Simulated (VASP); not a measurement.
Wanted: the native input for a VASP 6.6.1 run.

```
Task                   : single point
Functional             : PBEsol
Potentials or basis    : VASP PAW PBE potentials, release 64 (Mg, Se)
Cutoff                 : 600 eV
k mesh                 : 6 × 6 × 6
Occupations            : gaussian, width 0.02 eV
Spin                   : no spin polarisation
Dipole correction      : no
Further INCAR settings : ALGO = Normal; EDIFF = 1e-06; NBANDS = 11
```

The structure of MgSe lies in POSCAR:

```
MgSe
1.0
    0.0185538229      2.9797439580      2.9611901351
    2.9797439580      0.0185538229      2.9611901351
    2.9982977809      2.9982977809      0.0000000000
Mg Se
1 1
Direct
    0.0012062858      0.0012062858     -0.0012062858
    0.2487937142      0.2487937142      0.2512062858
```

This cell differs from its parent crystal: strained cell.

These files were run (other wordings do the same):

INCAR

```
ALGO = Normal
EDIFF = 1E-6
ENCUT = 600
GGA = PS
GGA_COMPAT = False
ISIF = 2
ISMEAR = 0
LASPH = True
LCHARG = False
LREAL = False
LWAVE = False
NBANDS = 11
NELM = 120
PREC = Accurate
SIGMA = 0.02
```

KPOINTS

```
k-points
0
Gamma
  6 6 6
```

Potentials or basis: VASP PAW PBE potentials, release 64 (Mg, Se).

Launch:

```console
$ cat potpaw_PBE.64/Mg/POTCAR potpaw_PBE.64/Se/POTCAR > POTCAR
$ mpirun -np 1 vasp_std > vasp.out
```

It gave:

The pressure is -0.2 GPa and the band gap on the k mesh is 2.47 eV.

Caveat: the cell differs from its parent crystal (strained cell); the PAW data sets were made with another functional, which shifts forces and pressure a little.

Run time: 59 s on 1 thread of AMD EPYC 7R43 64-Core Processor (Zen 3), on a shared host, peak memory 0.18 GiB.
